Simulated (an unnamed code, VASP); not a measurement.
# One calculation of RbTe2, two programs

Contents of INCAR:

```
SYSTEM = RbTe2
ALGO = Normal
EDIFF = 1E-6
EDIFFG = -0.04
ENCUT = 600
GGA = PE
IBRION = 2
ISIF = 3
ISMEAR = 0
LASPH = .True.
LCHARG = .False.
LREAL = .False.
LWAVE = .False.
NELM = 80
NSW = 90
PREC = Accurate
SIGMA = 0.1
```

File KPOINTS:

```
k-points
0
Gamma
  4 4 4
  0 0 0
```

POSCAR

```
RbTe2
1.0
    0.0000000000      3.7394411081      3.7394411081
    3.7394411081      0.0000000000      3.7394411081
    3.7394411081      3.7394411081      0.0000000000
Rb Te
1 2
Direct
    0.0000000000      0.0000000000      0.0000000000
    0.2500000000      0.2500000000      0.2500000000
    0.7500000000      0.7500000000      0.7500000000
```

Input for the unnamed code:

```yaml
crystal:
  lattice:
    - [0.0, 3.7394411081, 3.7394411081]
    - [3.7394411081, 0.0, 3.7394411081]
    - [3.7394411081, 3.7394411081, 0.0]
  atoms:
    - { symbol: Rb, position: [0.0, 0.0, 0.0] }
    - { symbol: Te, position: [0.25, 0.25, 0.25] }
    - { symbol: Te, position: [0.75, 0.75, 0.75] }
basis:
  ecutwfc: 420
kpoints:
  mp_grid: { grid: [4, 4, 4] }
hamiltonian:
  xc: pbe
scf:
  occupations: { method: gaussian, width: 0.1 }
  lower_state_search: "off"
output:
  forces: true
  stress: true
  eigenvalues: true
relax:
  adjacent_minimum: "off"
  f_tol: 0.04
  max_steps: 70
  cell: { stress_tol: 0.4 }
```

Alike in both runs: task relaxation of cell and atoms; functional PBE; k mesh 4 × 4 × 4; occupations gaussian, width 0.1 eV; no spin polarisation.

|  | VASP | unnamed code |
| --- | --- | --- |
| version | VASP 6.6.1 | unnamed code |
| potentials or method | VASP PAW PBE potentials, release 64 (Rb_sv, Te), cutoff 600 eV | scalar-relativistic, plane waves, PAW |
| valence electrons in the cell | 21 | 41 |

The unnamed code gave:

| Property | Result |
| --- | --- |
| gap on the k mesh at the Fermi level, each at its own relaxed structure (eV) | none |
| relaxed volume (Å³/atom) | 42.35 |
| relaxed cell length with the largest relative difference (Å) | 5.643 |

Estimate VASP's values.

gap on the k mesh at the Fermi level, each at its own relaxed structure (eV): none; relaxed volume (Å³/atom): 43.53; relaxed cell length with the largest relative difference (Å): 5.695.

A gap of «none» marks a metal or a gap that the smearing closes. VASP's potentials hold 21 valence electrons a cell and the unnamed code's 41, so a difference there can come from the potentials and not from the codes.

The k mesh is coarse, so the values compare programs but aren't converged. Spin-orbit coupling is off throughout. Noted on VASP's run: the volume moved by over 15 %.

Run times:

|  | unnamed code | VASP |
| --- | --- | --- |
| wall time | 6.4 s | not given |
| run on | 1 thread | 1 core |
| processor | Arm Neoverse V2 | Intel Xeon 8259CL |
| launch command | `dft run input.yaml --threads 1 --pin off --max-ram 2560MiB --backend cpu --events-out ev --progress --plain --runs-dir out` | `mpirun -np 1 vasp_std > vasp.out` |

Each run was timed once on a host shared with other jobs, which can slow it. The unnamed code's time covers its whole relaxation, of 4 steps. The unnamed code was a development build.
